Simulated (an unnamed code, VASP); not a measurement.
**Mg7VO8: VASP beside the unnamed code**

```xyz
16
Lattice="0.0000 4.2136 4.2136 4.2136 0.0000 4.2136 4.2136 4.2136 0.0000" Properties=species:S:1:pos:R:3 pbc="T T T"
V     8.4272    4.2136    4.2136
Mg    2.1068    2.1068    0.0000
Mg    2.1068    0.0000    2.1068
Mg    4.2136    2.1068    2.1068
Mg    0.0000    2.1068    2.1068
Mg    2.1068    4.2136    2.1068
Mg    2.1068    2.1068    4.2136
Mg    4.2136    4.2136    4.2136
O     2.1068    2.1068    2.1068
O     4.2136    4.2136    2.1366
O     4.2136    2.1366    4.2136
O     6.2906    4.2136    4.2136
O     2.1366    4.2136    4.2136
O     4.2136    6.2906    4.2136
O     4.2136    4.2136    6.2906
O     6.3204    6.3204    6.3204
```

Alike in both runs: task single point; functional PBEsol; k mesh 4 × 4 × 4; occupations gaussian, width 0.05 eV; collinear spin; Hubbard terms V d U = 3.0 eV.

|  | VASP | unnamed code |
| --- | --- | --- |
| version | VASP 6.6.1 | unnamed code |
| potentials or method | VASP PAW PBE potentials, release 64 (V_sv, Mg, O) | scalar-relativistic, plane waves, PAW |
| plane-wave cutoff (eV) | 520 | 420 |
| valence electrons in the cell | 75 | 131 |

The unnamed code gave:

* pressure (GPa): 5.6
* traceless stress, the component that is largest in VASP (GPa): -2.79
* rms of the force components (eV/Å): 0.190
* net moment per atom (μB): 0.19
* size of the moment on the site where the two differ most (μB): 2.21

**Question.** What did VASP give for the same quantities?

**Answer.** Pressure (GPa): 1.9; traceless stress, the component that is largest in VASP (GPa): 0.00; rms of the force components (eV/Å): 0.027; net moment per atom (μB): 0.19; size of the moment on the site where the two differ most (μB): 2.63.

VASP's potentials were made for PBE, not for PBEsol. Site moments also hang on the region over which each program counts them. The programs project onto different local orbitals, so the same U acts differently, and such runs can settle in different states. Atom by atom the forces differ by 0.171 eV/Å (rms over components). VASP's potentials hold 75 valence electrons a cell and the unnamed code's 131, so a difference there can come from the potentials and not from the codes. The unnamed code's warnings: filled band counts differ across k points, symmetry narrowed by occupation matrices.

Cost of the runs:

|  | VASP | unnamed code |
| --- | --- | --- |
| wall time | not given | 50 s |
| run on | 1 core | 4 threads |
| processor | Intel Xeon 8259CL | Arm Neoverse N1 |
| launch command | `mpirun -np 1 vasp_std > vasp.out` | `dft run input.yaml --threads 4 --pin off --max-ram 8192MiB --backend cpu --events-out ev --progress --plain --runs-dir out` |

Each time is that of a single run on a host shared with other jobs, which can slow it. A run may also have computed things that aren't shown. The unnamed code was a development build.
